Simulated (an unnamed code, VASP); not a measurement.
## One calculation of Si2Ni, two programs

Contents of INCAR:

```
ALGO = Normal
EDIFF = 1E-6
ENCUT = 600
GGA = PE
GGA_COMPAT = F
ISIF = 2
ISMEAR = -5
LASPH = T
LCHARG = F
LDAU = T
LDAUJ = 0 0
LDAUL = -1 2
LDAUPRINT = 1
LDAUTYPE = 2
LDAUU = 0 4.8
LMAXMIX = 4
LREAL = F
LWAVE = F
NBANDS = 16
NELM = 200
PREC = Accurate
SIGMA = 0.1
```

KPOINTS

```
k-points
0
Gamma
  4 4 4
```

The input POSCAR:

```
Si2Ni
1.0
    0.0000000000      2.8133880573      2.8133880573
    2.8133880573      0.0000000000      2.8133880573
    2.8133880573      2.8133880573      0.0000000000
Si Ni
2 1
Direct
    0.2500000000      0.2500000000      0.2500000000
    0.7500000000      0.7500000000      0.7500000000
    0.0000000000      0.0000000000      0.0000000000
```

Input for the unnamed code:

```yaml
crystal:
  lattice:
    - [0.0, 2.8133880573, 2.8133880573]
    - [2.8133880573, 0.0, 2.8133880573]
    - [2.8133880573, 2.8133880573, 0.0]
  atoms:
    - { symbol: Si, position: [0.25, 0.25, 0.25] }
    - { symbol: Si, position: [0.75, 0.75, 0.75] }
    - { symbol: Ni, position: [0.0, 0.0, 0.0] }
basis: {}
kpoints:
  mp_grid: { grid: [4, 4, 4] }
hamiltonian:
  xc: pbe
  hubbard: { sites: [{ species: Ni, l: d, u_eff: 4.8 }] }
scf:
  occupations: { method: tetrahedron }
  max_iter: 80
  convergence: { dr2_threshold: "1e-7 eV" }
output:
  forces: true
  stress: true
  eigenvalues: true
```

Alike in both runs: task single point; functional PBE; k mesh 4 × 4 × 4; occupations tetrahedron; no spin polarisation; Hubbard terms Ni d U = 4.8 eV.

|  | VASP | unnamed code |
| --- | --- | --- |
| version | VASP 6.6.1 | unnamed code |
| potentials or method | VASP PAW PBE potentials, release 64 (Si, Ni) | scalar-relativistic, plane waves, PAW |
| plane-wave cutoff (eV) | 600 | 420 |
| valence electrons in the cell | 18 | 26 |

```tsv
	VASP	unnamed code	unnamed code less VASP
gap on the k mesh at the Fermi level (eV)	none	none	-
pressure (GPa)	-16.1	-13.6	+2.48
```

The programs project onto different local orbitals, so the same U acts differently, and such runs can settle in different states. A gap of «none» marks a metal or a gap that the smearing closes. VASP's potentials hold 18 valence electrons a cell and the unnamed code's 26, so a difference there can come from the potentials and not from the codes. The unnamed code's warnings: band table not solved further, filled band counts differ across k points, stress scf threshold loose, tetrahedron derivatives may miss energy slope.

The k mesh is coarse, so the values compare programs but aren't converged.

Time and hardware:

|  | unnamed code | VASP |
| --- | --- | --- |
| wall time | 3.8 s | not given |
| run on | 1 thread | 1 core |
| processor | not recorded | Intel Xeon Platinum 8259CL (Skylake/Cascade Lake) |
| launch command | `dft run input.yaml --threads 1 --pin off --max-ram 1331MiB --backend cpu --events-out ev --progress --plain --runs-dir out` | `mpirun -np 1 vasp_std > vasp.out` |

Each time is that of a single run on a shared host, so it is rough. A time includes anything else that the run computed. The unnamed code was a development build.
